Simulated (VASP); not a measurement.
# K (P6_3/mmc) in VASP: single point with PBE

Aim: the single point of K with PBE.

Program: VASP 6.6.1. These are calculated values, not measurements. Logs are shortened: lines on timing, memory, paths and dates and some standing lists are left out, and cuts for length are marked.

## (1) The cell of the first run

The structure is hexagonal, space group P6_3/mmc (No. 194). The conventional cell has a = 4.150 Å, b = 4.150 Å, c = 6.723 Å, α = 90.00°, β = 90.00°, γ = 120.00°. K (site symmetry -6m2) has 12 K at 4.13 to 4.15 Å within 5.4 Å.

This isn't the form of K at room conditions, which is bcc.

## (2) Single point, PBE

File INCAR:

```
SYSTEM = K
  ALGO = Normal
  EDIFF = 1E-6
  ENCUT = 520
  GGA = PE
  ISIF = 2
  ISMEAR = 1
  ISYM = 0
  LASPH = .TRUE.
  LCHARG = .FALSE.
  LREAL = .FALSE.
  LWAVE = .FALSE.
  NBANDS = 16
  NELM = 100
  PREC = Accurate
  SIGMA = 0.1
```

File KPOINTS:

```
k-points
0
G
  10 10 6
  0 0 0
```

File POSCAR:

```
K
1.0
    4.1502034916      0.0000000000      0.0000000000
   -2.0751017458      3.5941816546      0.0000000000
    0.0000000000      0.0000000000      6.7233296564
K
2
Direct
    0.3333333333      0.6666666667      0.2500000000
    0.6666666667      0.3333333333      0.7500000000
```

Potentials or basis: VASP PAW PBE potentials, release 64 (K_sv).

Run with:

```
> cat potpaw_PBE.64/K_sv/POTCAR > POTCAR
> mpirun -np 1 vasp_std > vasp.out
```

OUTCAR:

```text
SYSTEM = K
   EDIFF = 1E-6
   ENCUT = 520
   GGA = PE
   ISIF = 2
   ISMEAR = 1
   ISYM = 0
   LASPH = .TRUE.
   LREAL = .FALSE.
   NELM = 100
   PREC = Accurate

 ion  position               nearest neighbor table
   1  0.333  0.667  0.250-
   2  0.667  0.333  0.750-

IMPORTANT INFORMATION: All symmetrisations will be switched off!
NOSYMM: (Re-)initialisation of all symmetry stuff for point group C_1.

----------------------------------------------------------------------------------------

                                     Primitive cell

  volume of cell :     100.2891

  direct lattice vectors                    reciprocal lattice vectors
     4.150203492  0.000000000  0.000000000     0.240952041  0.139113725  0.000000000
    -2.075101746  3.594181655  0.000000000     0.000000000  0.278227451  0.000000000
     0.000000000  0.000000000  6.723329656     0.000000000  0.000000000  0.148735828

  length of vectors
     4.150203492  4.150203492  6.723329656     0.278227451  0.278227451  0.148735828

  position of ions in fractional coordinates (direct lattice)
     0.333333333  0.666666667  0.250000000
     0.666666667  0.333333333  0.750000000

  ion indices of the primitive-cell ions
   primitive index   ion index
                 1           1
                 2           2

----------------------------------------------------------------------------------------

 KPOINTS: k-points

Automatic generation of k-mesh.
 Grid dimensions read from file:
 generate k-points for:   10   10    6

 Generating k-lattice:

  Cartesian coordinates                     Fractional coordinates (reciprocal lattice)
     0.024095204  0.013911373  0.000000000     0.100000000 -0.000000000  0.000000000
     0.000000000  0.027822745  0.000000000     0.000000000  0.100000000  0.000000000
     0.000000000  0.000000000  0.024789305     0.000000000  0.000000000  0.166666667

  Length of vectors
     0.027822745  0.027822745  0.024789305

  Shift w.r.t. Gamma in fractional coordinates (k-lattice)
     0.000000000  0.000000000  0.000000000

 Subroutine IBZKPT returns following result:
 ===========================================

 Found    304 irreducible k-points:

 Following reciprocal coordinates:
            Coordinates               Weight
  0.000000  0.000000  0.000000      1.000000
  0.100000  0.000000  0.000000      2.000000
  0.000000  0.100000  0.000000      2.000000
 -0.100000  0.100000  0.000000      2.000000
  0.200000  0.000000  0.000000      2.000000
  0.000000  0.200000  0.000000      2.000000
[... 16 lines left out ...]
 -0.200000  0.300000  0.000000      2.000000
  0.100000  0.200000  0.000000      2.000000
 [... further k-points ...]
   k-points           NKPTS =    304   k-points in BZ     NKDIM =    304   number of bands    NBANDS=     16
   number of dos      NEDOS =    301   number of ions     NIONS =      2
   total plane-waves  NPLWV =  51200
   dimension x,y,z NGX =    32 NGY =   32 NGZ =   50
   dimension x,y,z NGXF=    64 NGYF=   64 NGZF=  100
   ions per type =               2
   NGX,Y,Z   is equivalent  to a cutoff of  12.82, 12.82, 12.36 a.u.
   NGXF,Y,Z  is equivalent  to a cutoff of  25.64, 25.64, 24.73 a.u.
 SYSTEM =  K
   PREC   = accura    normal or accurate (medium, high low for compatibility)
   ISTART =      0    job   : 0-new  1-cont  2-samecut
   ICHARG =      2    charge: 1-file 2-atom 10-const
   ISPIN  =      1    spin polarized calculation?
   LNONCOLLINEAR =      F non collinear calculations
   LSORBIT =      F    spin-orbit coupling
   LASPH  =      T    aspherical Exc in radial PAW
   ENCUT  =  520.0 eV  38.22 Ry    6.18 a.u.   7.72  7.72 12.50*2*pi/ulx,y,z
   NELM   =    100;   NELMIN=  2; NELMDL= -5     # of ELM steps
   EDIFF  = 0.1E-05   stopping-criterion for ELM
   LREAL  =      F    real-space projection
   EDIFFG = 0.1E-04   stopping-criterion for IOM
   NSW    =      0    number of steps for IOM
   IBRION =     -1    ionic relax: 0-MD 1-quasi-New 2-CG
   NFREE  =      0    steps in history (QN), initial steepest desc. (CG)
   ISIF   =      2    stress and relaxation
   ISYM   =      0    0-nonsym 1-usesym 2-fastsym
   POTIM  = 0.5000    time-step for ionic-motion
   TEBEG  =    0.0;   TEEND  =   0.0 temperature during run
   PSTRESS=    0.0 pullay stress
   NELECT =      18.0000    total number of electrons
   NUPDOWN=      -1.0000    fix difference up-down
   EMIN   =  10.00;   EMAX   =-10.00  energy-range for DOS
   EFERMI =   0.00;   METHOD = LEGACY
   ISMEAR =     1;   SIGMA  =   0.10  broadening in eV -4-tet -1-fermi 0-gaus
   EFERMI_NEDOS =   21; number of points for ismear=-14 and -15
   IALGO  =     38    algorithm
   IMIX   =      4    mixing-type and parameters
     AMIX     =   0.40;   BMIX     =  1.00
     AMIX_MAG =   1.60;   BMIX_MAG =  1.00
  volume/ion in A,a.u.               =      50.14       338.39
  Fermi-wavevector in a.u.,A,eV,Ry     =   0.923452  1.745072 11.602557  0.852764
  Thomas-Fermi vector in A             =   2.049090
   LORBIT       =      0    0 simple, 1 ext, 2 COOP (PROOUT), +10 PAW based schemes
   GGA     = PE    functional components
   LHFCALC =     F    Hartree Fock is set to
   AEXX    =    0.0000 exact exchange contribution
   IVDW    =     0    specifies the selected vdW correction
   LEPSILON=     F    determine dielectric tensor
   LRPA    =     F    only Hartree local field effects (RPA)
 non-spin polarized calculation
 Methfessel and Paxton  Order N= 1 SIGMA  =   0.10
  energy-cutoff  :      520.00
  volume of cell :      100.29
 maximum number of plane-waves:      2731
   NGX = 15   NGY = 15   NGZ = 25

 number of electron      18.0000002 magnetization

 Free energy of the ion-electron system (eV)
  ---------------------------------------------------
  ext. energy  EPLUGINS =         0.00000000
  ---------------------------------------------------
  free energy    TOTEN  =        -1.78243932 eV

  energy without entropy =       -1.78225730  energy(sigma->0) =       -1.78237864

 E-fermi :   0.9155     XC(G=0):  -6.6701

 val. band max:        0.8818882095   @ k =   0.2000   0.5000   0.3333
 cond. band min:       0.9239037635   @ k =   0.4000   0.0000   0.5000
 fundamental gap:      0.0420155540
 Fermi energy:         0.9155158271

 k-point     1 :       0.0000    0.0000    0.0000
  band No.  band energies     occupation
      1     -31.0874      2.00000
      2     -31.0648      2.00000
      3     -14.7215      2.00000
      4     -14.5075      2.00000
      5     -14.5075      2.00000
      6     -14.4753      2.00000
[... 8 lines left out ...]
     15       5.7969      0.00000
     16       5.7969      0.00000

 k-point     2 :       0.1000    0.0000    0.0000
  band No.  band energies     occupation
      1     -31.0856      2.00000
      2     -31.0639      2.00000
      3     -14.7135      2.00000
      4     -14.5248      2.00000
      5     -14.5130      2.00000
      6     -14.4933      2.00000
[... 8 lines left out ...]
     15       5.6991      0.00000
     16       5.9343      0.00000

 k-point     3 :       0.0000    0.1000    0.0000
  band No.  band energies     occupation
      1     -31.0856      2.00000
      2     -31.0639      2.00000
      3     -14.7135      2.00000
      4     -14.5248      2.00000
      5     -14.5130      2.00000
      6     -14.4933      2.00000
[... 8 lines left out ...]
     15       5.6991      0.00000
     16       5.9479      0.00000

 k-point     4 :      -0.1000    0.1000    0.0000
  band No.  band energies     occupation
      1     -31.0856      2.00000
      2     -31.0639      2.00000
      3     -14.7135      2.00000
      4     -14.5248      2.00000
      5     -14.5130      2.00000
      6     -14.4933      2.00000
[... 8 lines left out ...]
     15       5.6992      0.00000
     16       5.9391      0.00000

 k-point     5 :       0.2000    0.0000    0.0000
  band No.  band energies     occupation
      1     -31.0807      2.00000
      2     -31.0619      2.00000
      3     -14.6910      2.00000
      4     -14.5706      2.00000
      5     -14.5391      2.00000
      6     -14.5268      2.00000
[... 8 lines left out ...]
     15       5.7145      0.00000
     16       5.7760      0.00000

 k-point     6 :       0.0000    0.2000    0.0000
  band No.  band energies     occupation
      1     -31.0807      2.00000
      2     -31.0619      2.00000
      3     -14.6910      2.00000
      4     -14.5706      2.00000
      5     -14.5391      2.00000
      6     -14.5268      2.00000
[... 8 lines left out ...]
     15       5.7145      0.00000
     16       5.7760      0.00000
[... 267 lines left out ...]
 k-point    21 :      -0.1000    0.3000    0.0000
  band No.  band energies     occupation
      1     -31.0765      2.00000
      2     -31.0604      2.00000
      3     -14.6710      2.00000
      4     -14.5996      2.00000
      5     -14.5802      2.00000
      6     -14.5342      2.00000
[... 8 lines left out ...]
     15       5.3768      0.00000
     16       6.0579      0.00000

 k-point    22 :      -0.3000    0.2000    0.0000
  band No.  band energies     occupation
      1     -31.0765      2.00000
      2     -31.0604      2.00000
      3     -14.6710      2.00000
      4     -14.5996      2.00000
      5     -14.5802      2.00000
      6     -14.5342      2.00000
[... 8 lines left out ...]
     15       5.3768      0.00000
     16       6.0581      0.00000

 k-point    23 :      -0.2000    0.3000    0.0000
  band No.  band energies     occupation
      1     -31.0765      2.00000
      2     -31.0604      2.00000
      3     -14.6710      2.00000
      4     -14.5996      2.00000
      5     -14.5802      2.00000
      6     -14.5342      2.00000
[... 8 lines left out ...]
     15       5.3768      0.00000
     16       6.0617      0.00000

 k-point    24 :       0.1000    0.2000    0.0000
  band No.  band energies     occupation
      1     -31.0765      2.00000
      2     -31.0604      2.00000
      3     -14.6710      2.00000
      4     -14.5996      2.00000
      5     -14.5802      2.00000
      6     -14.5342      2.00000
[... 8 lines left out ...]
     15       5.3768      0.00000
     16       6.0580      0.00000

 [... further k-points ...]

------------------------ aborting loop because EDIFF is reached ----------------------------------------

  FORCE on cell =-STRESS in cart. coord.  units (eV):
  Direction    XX          YY          ZZ          XY          YZ          ZX
  --------------------------------------------------------------------------------------
  -------------------------------------------------------------------------------------
  Total        1.8036152      1.8036193      1.7612850     -0.0000004      0.0000001      0.0000015
  in kB       28.8138069     28.8138725     28.1375569     -0.0000058      0.0000022      0.0000237
  external PRESSURE =      28.5884121 kB  Pullay stress =       0.0000000 kB

 VOLUME and BASIS-vectors are now :
 -----------------------------------------------------------------------------
  energy-cutoff  :      520.00
  volume of cell :      100.29
      direct lattice vectors                 reciprocal lattice vectors
     4.150203492  0.000000000  0.000000000     0.240952041  0.139113725  0.000000000
    -2.075101746  3.594181655  0.000000000     0.000000000  0.278227451  0.000000000
     0.000000000  0.000000000  6.723329656     0.000000000  0.000000000  0.148735828

 POSITION                                       TOTAL-FORCE (eV/Angst)
 -----------------------------------------------------------------------------------
     -0.00000      2.39612      1.68083         0.000003      0.000002      0.000002
      2.07510      1.19806      5.04250        -0.000003     -0.000002     -0.000002
 -----------------------------------------------------------------------------------
    total drift:                               -0.000000      0.000001      0.000001

  FREE ENERGIE OF THE ION-ELECTRON SYSTEM (eV)
  ---------------------------------------------------
  free  energy   TOTEN  =        -1.7824393150 eV

  energy  without entropy=       -1.7822573041  energy(sigma->0) =       -1.78237864
```

It took 4.5 min on 1 thread of AMD EPYC 7R13 (Zen 3), shared host; peak memory 0.46 GiB.

What came out:

```
Free energy            : -1.7824 eV
Pressure               : 2.9 GPa
Band gap on the k mesh : zero (bands 9 and 10 overlap by 2.73 eV)
```

Levels at points of the mesh, in eV from the Fermi level:
```
           k point  band 6  band 7  band 8  band 9  band 10  band 11  band 12  band 13
(0.00, 0.00, 0.00)  -15.39  -15.39  -15.39   -2.73     0.30     0.85     4.35     4.35
(0.50, 0.00, 0.00)  -15.48  -15.45  -15.42    0.15     0.33     1.47     1.88     2.76
(0.00, 0.50, 0.00)  -15.48  -15.45  -15.42    0.15     0.33     1.47     1.88     2.76
(0.50, 0.50, 0.00)  -15.48  -15.45  -15.42    0.15     0.33     1.47     1.88     2.76
(0.00, 0.00, 0.50)  -15.41  -15.41  -15.41   -1.75    -1.75     3.01     3.01     4.38
(0.50, 0.00, 0.50)  -15.45  -15.45  -15.45    0.51     0.51     1.22     1.22     3.16
(0.00, 0.50, 0.50)  -15.45  -15.45  -15.45    0.51     0.51     1.22     1.22     3.16
(0.50, 0.50, 0.50)  -15.45  -15.45  -15.45    0.51     0.51     1.22     1.22     3.16
```

The gap in the log of VASP goes by the Fermi energy; the results here count the filled bands.